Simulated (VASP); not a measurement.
Set up this calculation in VASP 6.6.1, as the native input.

```
Task                   : single point
Functional             : RPBE
Dispersion             : D3(BJ)
Potentials or basis    : VASP PAW PBE potentials, release 64 (Ba_sv)
Cutoff                 : 520 eV
k mesh                 : 6 × 6 × 6
Occupations            : gaussian, width 0.1 eV
Spin                   : non-collinear spin, zero start, spin-orbit coupling
Starting moments       : [[0.0, 0.0, 0.0]] μB
Dipole correction      : no
Further INCAR settings : ALGO = Fast; EDIFF = 1e-06; NBANDS = 21
```

The structure of Ba lies in POSCAR:

```
Ba
1.0
   -2.5065000000      2.5065000000      2.5065000000
    2.5065000000     -2.5065000000      2.5065000000
    2.5065000000      2.5065000000     -2.5065000000
Ba
1
Direct
    0.0000000000      0.0000000000      0.0000000000
```

These files were run (other wordings do the same):

INCAR

```
PREC = Accurate
ENCUT = 520
EDIFF = 1E-6
ISMEAR = 0
SIGMA = 0.1
LREAL = F
LASPH = T
NELM = 150
ALGO = Fast
ISIF = 2
LWAVE = F
LCHARG = F
MAGMOM = 0 0 0
LORBIT = 11
LSORBIT = T
GGA_COMPAT = F
LORBMOM = T
GGA = RP
IVDW = 12
NBANDS = 21
```

KPOINTS

```
regular mesh
0
Gamma
  6 6 6
```

Potentials or basis: VASP PAW PBE potentials, release 64 (Ba_sv).

Command:

```sh
$ cat potpaw_PBE.64/Ba_sv/POTCAR > POTCAR
$ mpirun -np 1 vasp_ncl > vasp.out
```

Results of the run:

```json
{
 "Pressure": "-5.6 GPa",
 "Net moment": "0.00 μB per cell",
 "Valence electrons inside the program's atomic spheres": "Ba 7.90",
 "Dispersion energy per atom": "-1.283 eV"
}
```

Caveat: the cell stands under tension; the dispersion term is far too large for a dense solid, which distorts pressure and volume; the PAW data sets were made with another functional, which shifts forces and pressure a little.

Run time: 19 s on 1 thread of AMD EPYC 9R45 96-Core Processor (Zen 5), with other jobs on the host, peak memory 0.29 GiB.
